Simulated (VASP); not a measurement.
# Si8Ge13: single point with PBE

The system is Si8Ge13.

```
Ge Si
1.0
     7.56016    0.18965   -0.06618
     0.18965    7.81616    0.11962
    -0.06618    0.11962    8.06280
Ge Si
13 8
Direct
  0.29203 0.60410 0.63165
  0.52096 0.68484 0.03538
  0.23903 0.08352 0.53808
  0.10850 0.75369 0.00388
  0.41422 0.48442 0.22988
  0.33113 0.83039 0.32381
  0.91691 0.54712 0.14077
  0.86043 0.97478 0.08996
  0.82795 0.82403 0.82451
  0.18027 0.15995 0.04407
  0.58958 0.61673 0.72449
  0.42009 0.98395 0.85855
  0.53869 0.33403 0.83501
  0.92517 0.49434 0.62939
  0.08223 0.78401 0.45692
  0.50963 0.26345 0.55027
  0.03281 0.31047 0.31110
  0.71755 0.20290 0.28968
  0.85236 0.29305 0.96443
  0.61204 0.88606 0.49409
  0.68626 0.52596 0.41470
```

```yaml
Program: VASP 6.6.1
Task: single point
Functional: PBE
Potentials_or_basis: VASP PAW PBE potentials, release 64 (Ge_d, Si)
Cutoff: 520 eV
k_mesh: 3 × 3 × 3
Occupations: fermi-dirac, width 0.1861 eV
Spin: no spin polarisation
Dipole_correction: no
Further_INCAR_settings: LREAL = Auto; ALGO = Normal; EDIFF = 1e-06; NBANDS = 123
```

```
Pressure               : -1.2 GPa
Largest force          : 2.718 eV/Å
Band gap on the k mesh : zero (bands 107 and 108 overlap by 0.21 eV)
```

Forces on the atoms (eV/Å):
```
Ge  -1.574 -0.393 -0.353
Ge   0.559  1.443 -0.784
Ge  -0.190  0.146  0.174
Ge   1.375  0.196 -0.342
Ge  -0.548 -1.546  1.168
Ge   1.900  0.350 -1.286
Ge  -0.853 -0.094  0.153
Ge  -0.416  1.016  0.977
Ge  -0.297 -0.172 -1.424
Ge  -0.441  0.079  0.167
Ge   1.456  1.248 -0.208
Ge  -0.257  0.239 -0.240
Ge   0.186 -1.589  1.401
Si   0.359  0.221 -0.114
Si  -2.398 -0.203  1.263
Si   0.156 -0.379 -1.193
Si   0.033 -0.976  0.815
Si   0.213  0.025  0.197
Si   0.177 -0.076 -0.187
Si   0.183  0.428  0.022
Si   0.378  0.037 -0.208
```

Stress tensor (GPa, compression positive):
```
-0.88  0.76 -0.06
 0.76 -1.89 -0.67
-0.06 -0.67 -0.75
```

Levels at points of the mesh, in eV from the Fermi level:
| k point | band 103 | band 104 | band 105 | band 106 | band 107 | band 108 | band 109 | band 110 | band 111 | band 112 |
| --- | --- | --- | --- | --- | --- | --- | --- | --- | --- | --- |
| (0.00, 0.00, 0.00) | -0.54 | -0.51 | -0.32 | -0.25 | 0.18 | 0.26 | 0.37 | 0.65 | 0.78 | 0.91 |

Wall time 24 min on 1 thread of Intel(R) Xeon(R) Processor (Emerald Rapids), on a shared host, peak memory 0.78 GiB.

Caveat: the atoms stand as in a frame of molecular dynamics.
